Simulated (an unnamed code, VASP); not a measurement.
# Bi2Te3 in VASP and in the unnamed code

```
Bi Te
1.0
     2.09628    1.15353    9.91183
    -2.32072    1.19770    9.95600
    -0.07397   -2.64962    9.97217
Bi Te
2 3
Direct
  0.81200 0.81200 0.81200
  0.40200 0.40200 0.40200
  0.61100 0.61100 0.61100
  0.20000 0.20000 0.20000
  0.00000 0.00000 0.00000
```

Change from the starting cell: equal xy, yz and zx shear strains of -2 %.

Alike in both runs: task single point; functional LDA; k mesh 8 × 8 × 8; occupations fermi-dirac, width 0.08 eV; no spin polarisation.

```csv
,VASP,unnamed code
version,VASP 6.6.1,unnamed code
potentials or method,"VASP PAW LDA potentials, release 64 (Bi_d, Te), cutoff 520 eV","all-electron LAPW, scalar-relativistic"
```

```csv
,VASP,unnamed code,unnamed code less VASP
pressure (GPa),-1.8,-1.8,-0.06
"traceless stress, the component that is largest in VASP (GPa)",0.75,0.74,-0.006
rms of the force components (eV/Å),0.449,0.440,-0.0088
```

LDA's correlation is that of Perdew and Zunger in VASP and of Perdew and Wang (1992) in the unnamed code. Atom by atom the forces differ by 0.011 eV/Å (rms over components). The unnamed code ran all-electron here, and VASP with PAW potentials.

Spin-orbit coupling is off throughout.

Cost of the runs:

|  | VASP | unnamed code |
| --- | --- | --- |
| wall time | not given | 283 s |
| run on | 4 cores (one MPI rank each) | 2 threads |
| processor | virtual AMD Turin | Intel Xeon 6975P-C (Granite Rapids) |
| launch command | `mpirun -np 4 vasp_std > vasp.out` | `dft run input.yaml --threads 2 --pin off --max-ram 8192MiB --backend cpu --events-out ev --progress --plain --runs-dir out` |

Each run was timed once on a host shared with other jobs, which can slow it. A time includes anything else that the run computed. The unnamed code was a development build.
